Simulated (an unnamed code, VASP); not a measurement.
**One calculation of Be4ZnTe, two programs**

The input INCAR:

```
PREC     = Accurate       # precision mode
ENCUT    = 600            # plane-wave cutoff, eV
EDIFF    = 1E-7           # SCF threshold, eV
ISMEAR   = 0              # smearing method
SIGMA    = 0.2            # smearing width, eV
LREAL    = F              # projectors in reciprocal space
LASPH    = T              # aspherical terms in the spheres
NELM     = 120            # most SCF steps
ALGO     = Normal         # electronic algorithm
ISIF     = 3              # what is computed and relaxed
LWAVE    = F              # write WAVECAR
LCHARG   = F              # write CHGCAR
GGA      = PE             # functional
IBRION   = 2              # ionic algorithm
NSW      = 36             # ionic steps
EDIFFG   = -0.08          # ionic threshold
GGA_COMPAT= F            
NELMIN   = 4
```

The input KPOINTS:

```
Automatic mesh
0
Gamma
  5 5 3
```

The input POSCAR:

```
Be4ZnTe
1.0
    3.9700000000      0.0000000000      0.0000000000
   -1.9850000000      3.4381208500      0.0000000000
    0.0000000000      0.0000000000      5.6000000000
Be Zn Te
4 1 1
Direct
    0.9999666700      0.3332333300      0.6000000000
    0.3333333300      0.6666666700      0.8600000000
    0.6667666700      0.6667333300      0.6000000000
    0.3332666700      0.0000333300      0.6000000000
    0.6666666700      0.3333333300      0.2500000000
    0.0000000000      0.0000000000      0.0000000000
```

Input for the unnamed code:

```yaml
crystal:
  lattice:
    - [3.97, 0.0, 0.0]
    - [-1.985, 3.43812085, 0.0]
    - [0.0, 0.0, 5.6]
  atoms:
    - { symbol: Be, position: [0.99996667, 0.33323333, 0.6] }
    - { symbol: Be, position: [0.33333333, 0.66666667, 0.86] }
    - { symbol: Be, position: [0.66676667, 0.66673333, 0.6] }
    - { symbol: Be, position: [0.33326667, 3.333e-05, 0.6] }
    - { symbol: Zn, position: [0.66666667, 0.33333333, 0.25] }
    - { symbol: Te, position: [0.0, 0.0, 0.0] }
basis:
  ecutwfc: 420
kpoints:
  mp_grid: { grid: [5, 5, 3] }
hamiltonian:
  xc: pbe
scf:
  occupations: { method: gaussian, width: 0.2 }
  lower_state_search: "off"
output:
  forces: true
  stress: true
  eigenvalues: true
relax:
  adjacent_minimum: "off"
  f_tol: 0.08
  max_steps: 16
  cell: { stress_tol: 0.8 }
```

Alike in both runs: task relaxation of cell and atoms; functional PBE; k mesh 5 × 5 × 3; occupations gaussian, width 0.2 eV; no spin polarisation.

```csv
,VASP,unnamed code
version,VASP 6.6.1,unnamed code
potentials or method,"VASP PAW PBE potentials, release 64 (Be, Zn, Te), cutoff 600 eV","scalar-relativistic, plane waves, PAW"
valence electrons in the cell,26,36
```

|  | VASP | unnamed code | unnamed code less VASP |
| --- | --- | --- | --- |
| gap on the k mesh at the Fermi level, each at its own relaxed structure (eV) | none | none | - |
| relaxed volume (Å³/atom) | 14.67 | 14.69 | +0.020 |
| relaxed length of the cell vector where the two differ most in proportion (Å) | 7.106 | 7.115 | +0.0090 |

A gap of «none» marks a metal or a gap that the smearing closes. VASP's potentials hold 26 valence electrons a cell and the unnamed code's 36, so a difference there can come from the potentials and not from the codes.

The k mesh is coarse, so the values compare programs but aren't converged. Neither program's run includes spin-orbit coupling. Noted on VASP's run: the volume moved by over 15 %.

Cost of the runs:

- unnamed code: 19 s of wall time on 1 thread of an Intel Xeon 6975P-C (Granite Rapids), started by `dft run input.yaml --threads 1 --pin off --max-ram 2560MiB --backend cpu --events-out ev --progress --plain --runs-dir out`.

Each time is that of a single run on a host shared with other jobs, which can slow it. The unnamed code's time covers its whole relaxation, of 11 steps. The unnamed code was a development build.
